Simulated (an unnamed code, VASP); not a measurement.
# Two plane-wave programs on MgC2

Contents of INCAR:

```
SYSTEM = MgC2
ALGO     = Normal         ! electronic algorithm
EDIFF    = 1E-6           ! SCF threshold, eV
ENCUT    = 840            ! plane-wave cutoff, eV
GGA_COMPAT= .FALSE.      
ISIF     = 2              ! what is computed and relaxed
ISMEAR   = -5             ! smearing method
LASPH    = .TRUE.         ! aspherical terms in the spheres
LCHARG   = .FALSE.        ! write CHGCAR
LREAL    = .FALSE.        ! projectors in reciprocal space
LWAVE    = .FALSE.        ! write WAVECAR
NBANDS   = 27             ! bands
NELM     = 120            ! most SCF steps
PREC     = Accurate       ! precision mode
SIGMA    = 0.05           ! smearing width, eV
```

Contents of KPOINTS:

```
k-points
0
G
  7 7 6
  0 0 0
```

POSCAR

```
MgC2
1.0
    3.9507770000      0.0000000000      0.0000000000
    0.0000000000      3.9507770000      0.0000000000
    0.0000000000      0.0000000000      4.9870890000
Mg C
2 4
Direct
    0.0000000000      0.0000000000      0.5000000000
    0.5000000000      0.5000000000      0.0000000000
    0.3876550000      0.6123450000      0.5000000000
    0.6123450000      0.3876550000      0.5000000000
    0.8876550000      0.8876550000      0.0000000000
    0.1123450000      0.1123450000      0.0000000000
```

The input input.yaml:

```yaml
crystal:
  lattice:
    - [3.950777, 0.0, 0.0]
    - [0.0, 3.950777, 0.0]
    - [0.0, 0.0, 4.987089]
  atoms:
    - { symbol: Mg, position: [0.0, 0.0, 0.5] }
    - { symbol: Mg, position: [0.5, 0.5, 0.0] }
    - { symbol: C, position: [0.387655, 0.612345, 0.5] }
    - { symbol: C, position: [0.612345, 0.387655, 0.5] }
    - { symbol: C, position: [0.887655, 0.887655, 0.0] }
    - { symbol: C, position: [0.112345, 0.112345, 0.0] }
hamiltonian:
  xc: lda
  pseudopotentials: { kind: paw }
kpoints:
  mp_grid: { grid: [7, 7, 6] }
scf:
  occupations: { method: tetrahedron }
output:
  forces: true
  stress: true
  write_density: true
  write_potential: true
  elf: true
  volumetric_format: npy
```

Alike in both runs: functional LDA; k mesh 7 × 7 × 6; occupations tetrahedron; no spin polarisation.

|  | VASP | unnamed code |
| --- | --- | --- |
| version | VASP 6.6.1 | unnamed code |
| potentials or method | VASP PAW LDA potentials, release 64 (Mg_sv, C) | unnamed-code PAW |
| plane-wave cutoff (eV) | 840 | 420 |
| valence electrons in the cell | 36 | 36 |
| task | single point | electron localisation function |

|  | VASP | unnamed code | unnamed code less VASP |
| --- | --- | --- | --- |
| gap on the k mesh at the Fermi level (eV) | 2.47 | 2.48 | +0.008 |
| least direct gap on the mesh (eV) | 2.85 | 2.85 | +0.002 |
| pressure (GPa) | -5.4 | -5.6 | -0.12 |
| traceless stress, the component that is largest in VASP (GPa) | 1.14 | 1.28 | +0.146 |
| rms of the force components (eV/Å) | 0.198 | 0.229 | +0.0308 |

LDA's correlation is that of Perdew and Zunger in VASP and of Perdew and Wang (1992) in the unnamed code. Atom by atom the forces differ by 0.031 eV/Å (rms over components).

Noted on the unnamed code's run: odd divisions of the mesh miss points on the zone boundary, where band edges often lie, so the gap on the mesh can be too wide.

How long it took:

|  | VASP | unnamed code |
| --- | --- | --- |
| wall time | not given | 2.9 s |
| run on | 1 core | 2 threads |
| processor | Intel Xeon Platinum 8488C (Sapphire Rapids) | Intel Xeon Platinum 8259CL (Skylake/Cascade Lake) |
| launch command | `mpirun -np 1 vasp_std > vasp.out` | `dft run input.yaml --threads 2 --pin off --max-ram 5632MiB --backend cpu --events-out ev --progress --plain --runs-dir out` |

Each time is that of a single run on a shared host, so it is rough. A time includes anything else that the run computed. The unnamed code was a development build.
